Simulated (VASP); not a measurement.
## Al15P17 (a cell with a defect): single point with PBE

System: Al15P17 (a cell with a defect).

```xyz
32
Lattice="-5.5073 5.5073 -5.5073 5.5073 -5.5073 -5.5073 -5.5073 -5.5073 5.5073" Properties=species:S:1:pos:R:3 pbc="T T T"
P    -2.7537    0.0000   -2.7537
P    -4.1552    1.4016   -1.3521
P    -4.1310   -1.3773    1.3797
P    -4.1276   -4.1301    4.1310
P    -1.3764   -1.3773   -6.8871
P    -4.1310    4.1334   -4.1310
P    -1.3764   -4.1334   -4.1310
P    -1.3764   -6.8813   -1.3764
P     1.3764   -4.1301   -1.3797
P     4.1310   -4.1301   -4.1276
P    -4.1552   -1.4016   -4.1552
P    -4.1310   -4.1334   -1.3764
P    -1.3521   -1.4016   -1.3521
P     1.3797   -1.3773   -4.1310
P    -1.3797   -4.1301    1.3764
P    -6.8871   -1.3773   -1.3764
P    -1.3521    1.4016   -4.1552
Al   -2.7644   -2.7580    0.0044
Al   -2.7537   -5.5073    2.7537
Al   -5.5117    2.7580   -2.7644
Al   -2.7644    2.7580   -5.5117
Al   -5.5117   -0.0107    0.0044
Al   -5.5030   -2.7493    2.7644
Al    2.7537   -5.5073   -2.7537
Al   -5.5030   -5.4966   -5.5030
Al   -2.7429   -2.7580   -5.5117
Al   -2.7537   -5.5073   -2.7537
Al    0.0044   -2.7580   -2.7644
Al    2.7644   -2.7493   -5.5030
Al   -0.0044   -5.4966   -0.0044
Al   -5.5117   -2.7580   -2.7429
Al    0.0044   -0.0107   -5.5117
```

```
Program                : VASP 6.6.1
Task                   : single point
Functional             : PBE
Potentials or basis    : VASP PAW PBE potentials, release 64 (P, Al)
Cutoff                 : 520 eV
k mesh                 : 2 × 2 × 2, shifted
Occupations            : gaussian, width 0.01 eV
Spin                   : no spin polarisation
Dipole correction      : no
Further INCAR settings : LREAL = Auto; ALGO = Normal; EDIFF = 1e-06; NBANDS = 87
```

The pressure is 0.1 GPa and the largest force is 0.016 eV/Å. The band gap on the k mesh is 0.55 eV.

Forces in eV/Å, atoms in the order of the input:
```
P    0.000  0.000  0.000
P   -0.002  0.002  0.002
P    0.001  0.001  0.007
P    0.007 -0.001 -0.001
P   -0.001  0.001 -0.007
P    0.001  0.007  0.001
P   -0.001 -0.007  0.001
P   -0.001  0.007 -0.001
P    0.001 -0.001 -0.007
P   -0.001 -0.001  0.007
P   -0.002 -0.002 -0.002
P    0.001 -0.007 -0.001
P    0.002 -0.002  0.002
P    0.007  0.001  0.001
P   -0.007 -0.001  0.001
P   -0.007  0.001 -0.001
P    0.002  0.002 -0.002
Al   0.011  0.008 -0.008
Al   0.000  0.000  0.000
Al   0.008 -0.008  0.011
Al   0.011 -0.008  0.008
Al   0.008  0.011 -0.008
Al  -0.008 -0.008 -0.011
Al   0.000  0.000  0.000
Al  -0.008 -0.011 -0.008
Al  -0.011  0.008  0.008
Al   0.000  0.000  0.000
Al  -0.008  0.008  0.011
Al  -0.011 -0.008 -0.008
Al   0.008 -0.011  0.008
Al   0.008  0.008 -0.011
Al  -0.008  0.011  0.008
```

Levels at points of the mesh, in eV from the valence-band top:
```
           k point  band 62  band 63  band 64  band 65  band 66  band 67  band 68  band 69
(0.25, 0.25, 0.25)    -1.70    -1.70    -1.70    -0.27     0.95     0.95     0.95     1.54
```

Run time: 4.3 min on 1 thread of Intel(R) Xeon(R) Platinum 8488C (Sapphire Rapids), with other jobs on the host, peak memory 0.71 GiB.
